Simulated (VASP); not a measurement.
AlNi, 8 atoms in the cell. The cell holds a slab with vacuum, 8 atoms: a = 2.893 Å, b = 4.091 Å, c = 20.137 Å, α = 90.00°, β = 90.00°, γ = 90.00°. 

- Program: VASP 6.6.1
- Task: single point
- Functional: PBE
- Potentials or basis: VASP PAW PBE potentials, release 64 (Ni, Al)
- Cutoff: 520 eV
- k mesh: 14 × 10 × 1
- Occupations: methfessel-paxton, width 0.1 eV
- Spin: no spin polarisation
- Dipole correction: yes
- Further INCAR settings: ALGO = Normal; EDIFF = 1e-06; NBANDS = 36; NELMDL = -8

Potentials or basis: VASP PAW PBE potentials, release 64 (Ni, Al).

Launch:

```sh
$ cat potpaw_PBE.64/Ni/POTCAR potpaw_PBE.64/Al/POTCAR > POTCAR
$ mpirun -np 1 vasp_std > vasp.out
```

Hardware: 1 thread of Oxide Virtual Turin-like Processor, with other jobs on the host.

Task: Estimate the wall time of this run.

Result: It took 17 min on 1 thread of Oxide Virtual Turin-like Processor, with other jobs on the host, peak memory 0.48 GiB. Counts: scf iterations 27, k points 48.
